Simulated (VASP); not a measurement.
# CaO (I-4m2) in VASP: settings compared

The runs below take CaO through single point, with PBE, r2SCAN.

All numbers are computed with VASP 6.6.1; they aren't measurements. Logs are shortened: lines on timing, memory, paths and dates and some standing lists are left out, and cuts for length are marked.

### 1 The cell of the first run

The structure is tetragonal, space group I-4m2 (No. 119). The conventional cell has a = 3.905 Å, b = 3.905 Å, c = 4.516 Å, α = 90.00°, β = 90.00°, γ = 90.00°. Within 3.0 Å of Ca (site symmetry -4m2) lie 4 O at 2.26 Å. O (site symmetry -4m2) has 4 Ca at 2.26 Å within 3.0 Å.

### 2 Single point, PBE (epitaxial xy strain +5.9%)

INCAR

```
PREC     = Accurate       # precision mode
ENCUT    = 520            # plane-wave cutoff, eV
EDIFF    = 1E-6           # SCF threshold, eV
ISMEAR   = -1             # smearing method
SIGMA    = 0.02           # smearing width, eV
LREAL    = False          # projectors in reciprocal space
LASPH    = True           # aspherical terms in the spheres
NELM     = 80             # most SCF steps
ALGO     = Normal         # electronic algorithm
ISIF     = 2              # what is computed and relaxed
LWAVE    = False          # write WAVECAR
LCHARG   = True           # write CHGCAR
GGA      = PE             # functional
LELF     = True           # ELF
LVHAR    = True         
NBANDS   = 15             # bands
```

KPOINTS

```
Automatic mesh
0
Gamma
  8 8 8
```

POSCAR

```
CaO
1.0
    0.0000000000      2.7615716071      2.2578930195
    2.7615716071      0.0000000000      2.2578930195
    2.7615716071      2.7615716071      0.0000000000
Ca O
1 1
Direct
    0.0000000000      0.0000000000      0.0000000000
    0.2500000000      0.2500000000      0.2500000000
```

Potentials or basis: VASP PAW PBE potentials, release 64 (Ca_sv, O).

Launch:

```
cat potpaw_PBE.64/Ca_sv/POTCAR potpaw_PBE.64/O/POTCAR > POTCAR
mpirun -np 1 vasp_std > vasp.out
```

OUTCAR:

```text
PREC = Accurate
   ENCUT = 520
   EDIFF = 1E-6
   ISMEAR = -1
   LREAL = False
   LASPH = True
   NELM = 80
   ISIF = 2
   GGA = PE

 ion  position               nearest neighbor table
   1  0.000  0.000  0.000-   2 2.26   2 2.26   2 2.26   2 2.26
   2  0.250  0.250  0.250-   1 2.26   1 2.26   1 2.26   1 2.26

  LATTYP: Found a body centered tetragonal cell.
 ALAT       =     3.9054520202
 C/A-ratio  =     1.1562774336

  Lattice vectors:

 A1 = (   0.0000000000,  -2.7615716071,  -2.2578930195)
 A2 = (   0.0000000000,   2.7615716071,  -2.2578930195)
 A3 = (   2.7615716071,   0.0000000000,   2.2578930195)

Analysis of symmetry for initial positions (statically):
=====================================================================
 Subroutine PRICEL returns:
 Original cell was already a primitive cell.

 Routine SETGRP: Setting up the symmetry group for a
 body centered tetragonal supercell.

 Subroutine GETGRP returns: Found  8 space group operations
 (whereof  8 operations were pure point group operations)
 out of a pool of 16 trial point group operations.

The static configuration has the point symmetry D_2d.

Analysis of symmetry for dynamics (positions and initial velocities):
=====================================================================
 Subroutine PRICEL returns:
 Original cell was already a primitive cell.

 Routine SETGRP: Setting up the symmetry group for a
 body centered tetragonal supercell.

 Subroutine GETGRP returns: Found  8 space group operations
 (whereof  8 operations were pure point group operations)
 out of a pool of 16 trial point group operations.

The dynamic configuration has the point symmetry D_2d.

 Subroutine INISYM returns: Found  8 space group operations
 (whereof  8 operations are pure point group operations),
 and found     1 'primitive' translations

----------------------------------------------------------------------------------------

                                     Primitive cell

  volume of cell :      34.4386

  direct lattice vectors                    reciprocal lattice vectors
     0.000000000  2.761571607  2.257893019    -0.181056323  0.181056323  0.221445390
     2.761571607  0.000000000  2.257893019     0.181056323 -0.181056323  0.221445390
     2.761571607  2.761571607  0.000000000     0.181056323  0.181056323 -0.221445390

  length of vectors
     3.567121897  3.567121897  3.905452020     0.338527465  0.338527465  0.338527465

  position of ions in fractional coordinates (direct lattice)
     0.000000000  0.000000000  0.000000000
     0.250000000  0.250000000  0.250000000

  ion indices of the primitive-cell ions
   primitive index   ion index
                 1           1
                 2           2

----------------------------------------------------------------------------------------

 KPOINTS: Automatic mesh

Automatic generation of k-mesh.
 Grid dimensions read from file:
 generate k-points for:    8    8    8

 Generating k-lattice:

  Cartesian coordinates                     Fractional coordinates (reciprocal lattice)
    -0.022632040  0.022632040  0.027680674     0.125000000  0.000000000  0.000000000
     0.022632040 -0.022632040  0.027680674     0.000000000  0.125000000  0.000000000
     0.022632040  0.022632040 -0.027680674     0.000000000  0.000000000  0.125000000

  Length of vectors
     0.042315933  0.042315933  0.042315933

  Shift w.r.t. Gamma in fractional coordinates (k-lattice)
     0.000000000  0.000000000  0.000000000

 Subroutine IBZKPT returns following result:
 ===========================================

 Found     59 irreducible k-points:

 Following reciprocal coordinates:
            Coordinates               Weight
  0.000000  0.000000  0.000000      1.000000
  0.125000 -0.000000  0.000000      8.000000
  0.250000 -0.000000  0.000000      8.000000
  0.375000 -0.000000  0.000000      8.000000
  0.500000 -0.000000  0.000000      4.000000
  0.125000  0.125000  0.000000      2.000000
[... 16 lines left out ...]
  0.250000 -0.000000  0.125000     16.000000
  0.375000 -0.000000  0.125000     16.000000
 [... further k-points ...]
   k-points           NKPTS =     59   k-points in BZ     NKDIM =     59   number of bands    NBANDS=     15
   number of dos      NEDOS =    301   number of ions     NIONS =      2
   total plane-waves  NPLWV =  23520
   dimension x,y,z NGX =    28 NGY =   28 NGZ =   30
   dimension x,y,z NGXF=    56 NGYF=   56 NGZF=   60
   ions per type =               1   1
   NGX,Y,Z   is equivalent  to a cutoff of  13.05, 13.05, 12.77 a.u.
   NGXF,Y,Z  is equivalent  to a cutoff of  26.10, 26.10, 25.54 a.u.
 SYSTEM =  unknown system
   PREC   = accura    normal or accurate (medium, high low for compatibility)
   ISTART =      0    job   : 0-new  1-cont  2-samecut
   ICHARG =      2    charge: 1-file 2-atom 10-const
   ISPIN  =      1    spin polarized calculation?
   LNONCOLLINEAR =      F non collinear calculations
   LSORBIT =      F    spin-orbit coupling
   LASPH  =      T    aspherical Exc in radial PAW
   ENCUT  =  520.0 eV  38.22 Ry    6.18 a.u.   6.63  6.63  7.26*2*pi/ulx,y,z
   NELM   =     80;   NELMIN=  2; NELMDL= -5     # of ELM steps
   EDIFF  = 0.1E-05   stopping-criterion for ELM
   LREAL  =      F    real-space projection
   EDIFFG = 0.1E-04   stopping-criterion for IOM
   NSW    =      0    number of steps for IOM
   IBRION =     -1    ionic relax: 0-MD 1-quasi-New 2-CG
   NFREE  =      0    steps in history (QN), initial steepest desc. (CG)
   ISIF   =      2    stress and relaxation
   ISYM   =      2    0-nonsym 1-usesym 2-fastsym
   POTIM  = 0.5000    time-step for ionic-motion
   TEBEG  =    0.0;   TEEND  =   0.0 temperature during run
   PSTRESS=    0.0 pullay stress
   NELECT =      16.0000    total number of electrons
   NUPDOWN=      -1.0000    fix difference up-down
   EMIN   =  10.00;   EMAX   =-10.00  energy-range for DOS
   EFERMI =   0.00;   METHOD = LEGACY
   ISMEAR =    -1;   SIGMA  =   0.02  broadening in eV -4-tet -1-fermi 0-gaus
   EFERMI_NEDOS =   21; number of points for ismear=-14 and -15
   IALGO  =     38    algorithm
   IMIX   =      4    mixing-type and parameters
     AMIX     =   0.40;   BMIX     =  1.00
     AMIX_MAG =   1.60;   BMIX_MAG =  1.00
  volume/ion in A,a.u.               =      17.22       116.20
  Fermi-wavevector in a.u.,A,eV,Ry     =   1.267942  2.396064 21.873784  1.607678
  Thomas-Fermi vector in A             =   2.401063
   LORBIT       =      0    0 simple, 1 ext, 2 COOP (PROOUT), +10 PAW based schemes
   GGA     = PE    functional components
   LHFCALC =     F    Hartree Fock is set to
   AEXX    =    0.0000 exact exchange contribution
   IVDW    =     0    specifies the selected vdW correction
   LEPSILON=     F    determine dielectric tensor
   LRPA    =     F    only Hartree local field effects (RPA)
 non-spin polarized calculation
  energy-cutoff  :      520.00
  volume of cell :       34.44
 maximum number of plane-waves:       943
   NGX = 13   NGY = 13   NGZ = 15

 number of electron      15.9999999 magnetization

 Free energy of the ion-electron system (eV)
  ---------------------------------------------------
  ext. energy  EPLUGINS =         0.00000000
  ---------------------------------------------------
  free energy    TOTEN  =       -12.41929927 eV

  energy without entropy =      -12.41929927  energy(sigma->0) =      -12.41929927

 E-fermi :   1.1805     XC(G=0):  -9.2027

 val. band max:        0.7618723406   @ k =   0.3750   0.0000   0.3750
 cond. band min:       4.0425287022   @ k =   0.0000   0.0000   0.0000
 fundamental gap:      3.2806563616
 Fermi energy:         1.1804819772

 k-point     1 :       0.0000    0.0000    0.0000
  band No.  band energies     occupation
      1     -36.5276      2.00000
      2     -17.4942      2.00000
      3     -17.4335      2.00000
      4     -17.4335      2.00000
      5     -14.1934      2.00000
      6       0.0613      2.00000
      7       0.0613      2.00000
      8       0.1512      2.00000
      9       4.0425      0.00000
     10       7.8343      0.00000
     11       9.0953      0.00000
     12       9.7095      0.00000
     13       9.7095      0.00000
     14      11.0666      0.00000
     15      16.9164      0.00000

 k-point     2 :       0.1250   -0.0000    0.0000
  band No.  band energies     occupation
      1     -36.5202      2.00000
      2     -17.5883      2.00000
      3     -17.4692      2.00000
      4     -17.4483      2.00000
      5     -14.0674      2.00000
      6      -0.1433      2.00000
      7       0.0751      2.00000
      8       0.1990      2.00000
      9       4.6124      0.00000
     10       7.7766      0.00000
     11       8.8134      0.00000
     12       9.7289      0.00000
     13       9.9126      0.00000
     14      11.0067      0.00000
     15      16.0058      0.00000

 k-point     3 :       0.2500   -0.0000    0.0000
  band No.  band energies     occupation
      1     -36.5021      2.00000
      2     -17.8528      2.00000
      3     -17.4837      2.00000
      4     -17.4823      2.00000
      5     -13.8064      2.00000
      6      -0.4203      2.00000
      7       0.0971      2.00000
      8       0.3223      2.00000
      9       5.7693      0.00000
     10       7.8153      0.00000
     11       8.5033      0.00000
     12       9.4918      0.00000
     13      10.2202      0.00000
     14      10.8700      0.00000
     15      14.0321      0.00000
[... 343 lines left out ...]
 k-point    23 :       0.2500   -0.0000    0.1250
  band No.  band energies     occupation
      1     -36.5054      2.00000
      2     -17.8053      2.00000
      3     -17.5310      2.00000
      4     -17.4640      2.00000
      5     -13.7950      2.00000
      6      -0.4058      2.00000
      7       0.0845      2.00000
      8       0.4308      2.00000
      9       5.5353      0.00000
     10       7.1541      0.00000
     11       8.7492      0.00000
     12       9.5563      0.00000
     13      10.0780      0.00000
     14      11.0101      0.00000
     15      15.2843      0.00000

 k-point    24 :       0.3750   -0.0000    0.1250
  band No.  band energies     occupation
      1     -36.4873      2.00000
      2     -18.0325      2.00000
      3     -17.5545      2.00000
      4     -17.4961      2.00000
      5     -13.5713      2.00000
      6      -0.4582      2.00000
      7       0.0872      2.00000
      8       0.4912      2.00000
      9       6.3665      0.00000
     10       7.2278      0.00000
     11       8.6856      0.00000
     12       9.4550      0.00000
     13      10.2668      0.00000
     14      10.9124      0.00000
     15      13.6066      0.00000

 [... further k-points ...]

------------------------ aborting loop because EDIFF is reached ----------------------------------------

  FORCE on cell =-STRESS in cart. coord.  units (eV):
  Direction    XX          YY          ZZ          XY          YZ          ZX
  --------------------------------------------------------------------------------------
  -------------------------------------------------------------------------------------
  Total        0.5368519      0.5368519      0.4264891      0.0000000      0.0000000     -0.0000000
  in kB       24.9757808     24.9757808     19.8414086      0.0000000      0.0000000     -0.0000000
  external PRESSURE =      23.2643234 kB  Pullay stress =       0.0000000 kB

 VOLUME and BASIS-vectors are now :
 -----------------------------------------------------------------------------
  energy-cutoff  :      520.00
  volume of cell :       34.44
      direct lattice vectors                 reciprocal lattice vectors
     0.000000000  2.761571607  2.257893019    -0.181056323  0.181056323  0.221445390
     2.761571607  0.000000000  2.257893019     0.181056323 -0.181056323  0.221445390
     2.761571607  2.761571607  0.000000000     0.181056323  0.181056323 -0.221445390

 POSITION                                       TOTAL-FORCE (eV/Angst)
 -----------------------------------------------------------------------------------
      0.00000      0.00000      0.00000         0.000000      0.000000      0.000000
      1.38079      1.38079      1.12895         0.000000      0.000000     -0.000000
 -----------------------------------------------------------------------------------
    total drift:                               -0.000002     -0.000002      0.000001

  FREE ENERGIE OF THE ION-ELECTRON SYSTEM (eV)
  ---------------------------------------------------
  free  energy   TOTEN  =       -12.4192992739 eV

  energy  without entropy=      -12.4192992739  energy(sigma->0) =      -12.41929927
```

Wall time 24 s (1 thread of Intel Xeon Platinum 8488C (Sapphire Rapids), shared host); peak memory 0.18 GiB.

Results:

```yaml
Free_energy: -12.4193 eV
Pressure: 2.3 GPa
Band_gap_on_the_k_mesh: 3.28 eV (least direct gap 3.89 eV)
```

Levels at points of the mesh, in eV from the valence-band top:
| k point | band 5 | band 6 | band 7 | band 8 | band 9 | band 10 | band 11 | band 12 |
| --- | --- | --- | --- | --- | --- | --- | --- | --- |
| (0.00, 0.00, 0.00) | -14.96 | -0.70 | -0.70 | -0.61 | 3.28 | 7.07 | 8.33 | 8.95 |
| (0.50, 0.00, 0.00) | -14.28 | -1.20 | -0.66 | -0.33 | 6.24 | 7.49 | 7.83 | 8.10 |
| (0.50, 0.50, 0.00) | -14.27 | -1.46 | -0.30 | -0.30 | 5.42 | 6.59 | 9.01 | 9.19 |
| (0.50, 0.00, 0.50) | -13.98 | -1.67 | -0.15 | -0.02 | 4.75 | 6.11 | 9.01 | 9.25 |

Caveat: the cell differs from its parent crystal (epitaxial xy strain +5.9%); the structure was generated, so it needn't be the stable form of CaO. A k mesh can miss the band edges.

### 3 Single point, r2SCAN (epitaxial xy strain +5.9%)

POSCAR is that of step 2.

INCAR.step1

```
SYSTEM = CaO
  PREC = Accurate
  ENCUT = 520
  ISMEAR = 0
  SIGMA = 0.01
  LREAL = .FALSE.
  LASPH = .TRUE.
  NELM = 100
  NBANDS = 15
  GGA = PE
  ALGO = Normal
  EDIFF = 1E-4
  LWAVE = .TRUE.
  LCHARG = .FALSE.
```

INCAR.step2

```
SYSTEM = CaO
  PREC = Accurate
  ENCUT = 520
  EDIFF = 1E-6
  ISMEAR = 0
  SIGMA = 0.01
  LREAL = .FALSE.
  LASPH = .TRUE.
  NELM = 100
  ALGO = Normal
  ISIF = 2
  LWAVE = .FALSE.
  LCHARG = .FALSE.
  METAGGA = R2SCAN
  LMIXTAU = .TRUE.
  NBANDS = 15
  ISTART = 1
```

KPOINTS

```
regular mesh
0
G
  8 8 8
  0 0 0
```

Potentials or basis: VASP PAW PBE potentials, release 64 (Ca_sv, O).

Launch:

```
cat potpaw_PBE.64/Ca_sv/POTCAR potpaw_PBE.64/O/POTCAR > POTCAR
cp INCAR.step1 INCAR
mpirun -np 1 vasp_std > vasp.out
cp INCAR.step2 INCAR
mpirun -np 1 vasp_std > vasp.out
```

OUTCAR:

```text
SYSTEM = CaO
   PREC = Accurate
   ENCUT = 520
   EDIFF = 1E-6
   ISMEAR = 0
   LREAL = .FALSE.
   LASPH = .TRUE.
   NELM = 100
   ISIF = 2
   METAGGA = R2SCAN
   ISTART = 1

 ion  position               nearest neighbor table
   1  0.000  0.000  0.000-   2 2.26   2 2.26   2 2.26   2 2.26
   2  0.250  0.250  0.250-   1 2.26   1 2.26   1 2.26   1 2.26

  LATTYP: Found a body centered tetragonal cell.
 ALAT       =     3.9054520202
 C/A-ratio  =     1.1562774336

  Lattice vectors:

[... 620 lines left out ...]

  FORCE on cell =-STRESS in cart. coord.  units (eV):
  Direction    XX          YY          ZZ          XY          YZ          ZX
  --------------------------------------------------------------------------------------
  -------------------------------------------------------------------------------------
  Total        0.3398661      0.3398661      0.1460926      0.0000000      0.0000000      0.0000000
  in kB       15.8114798     15.8114798      6.7966180      0.0000000      0.0000000      0.0000000
  external PRESSURE =      12.8065259 kB  Pullay stress =       0.0000000 kB

 VOLUME and BASIS-vectors are now :
 -----------------------------------------------------------------------------
  energy-cutoff  :      520.00
  volume of cell :       34.44
      direct lattice vectors                 reciprocal lattice vectors
     0.000000000  2.761571607  2.257893019    -0.181056323  0.181056323  0.221445390
     2.761571607  0.000000000  2.257893019     0.181056323 -0.181056323  0.221445390
     2.761571607  2.761571607  0.000000000     0.181056323  0.181056323 -0.221445390

 POSITION                                       TOTAL-FORCE (eV/Angst)
 -----------------------------------------------------------------------------------
      0.00000      0.00000      0.00000        -0.000000     -0.000000      0.000000
      1.38079      1.38079      1.12895         0.000000      0.000000     -0.000000
 -----------------------------------------------------------------------------------
    total drift:                               -0.000002     -0.000002      0.000001

  FREE ENERGIE OF THE ION-ELECTRON SYSTEM (eV)
  ---------------------------------------------------
  free  energy   TOTEN  =       -18.9318717579 eV

  energy  without entropy=      -18.9318717579  energy(sigma->0) =      -18.93187176
```

OSZICAR.step1:

```text
N       E                     dE             d eps       ncg     rms          rms(c)
DAV:   1     0.127479863339E+03    0.12748E+03   -0.82226E+03  1770   0.106E+03
DAV:   2    -0.881417797205E+01   -0.13629E+03   -0.12593E+03  2253   0.281E+02
DAV:   3    -0.147589340287E+02   -0.59448E+01   -0.59040E+01  2058   0.619E+01
DAV:   4    -0.149613029984E+02   -0.20237E+00   -0.20225E+00  2654   0.980E+00
DAV:   5    -0.149625824008E+02   -0.12794E-02   -0.12794E-02  2072   0.890E-01    0.964E+00
DAV:   6    -0.125324552960E+02    0.24301E+01   -0.82418E+00  1882   0.251E+01    0.415E+00
DAV:   7    -0.124278853780E+02    0.10457E+00   -0.78004E-01  1883   0.835E+00    0.199E+00
DAV:   8    -0.124189514296E+02    0.89339E-02   -0.13264E-01  2171   0.374E+00    0.460E-01
DAV:   9    -0.124176439990E+02    0.13074E-02   -0.84961E-03  2128   0.824E-01    0.161E-01
DAV:  10    -0.124192424896E+02   -0.15985E-02   -0.15092E-03  1924   0.304E-01    0.532E-02
DAV:  11    -0.124193163533E+02   -0.73864E-04   -0.60215E-04  2106   0.172E-01
   1 F= -.12419316E+02 E0= -.12419316E+02  d E =-.615198E-17
```

Run time: 82 s. Hardware: 1 thread of Intel Xeon Platinum 8488C (Sapphire Rapids), shared host; peak memory 0.18 GiB.

Results:

```yaml
Free_energy: -18.9319 eV
Pressure: 1.3 GPa
Band_gap_on_the_k_mesh: 3.72 eV (least direct gap 4.34 eV)
```

Caveat: the cell differs from its parent crystal (epitaxial xy strain +5.9%); the structure was generated, so it needn't be the stable form of CaO; the PAW data sets were made with another functional, which shifts forces and pressure a little. A k mesh can miss the band edges.
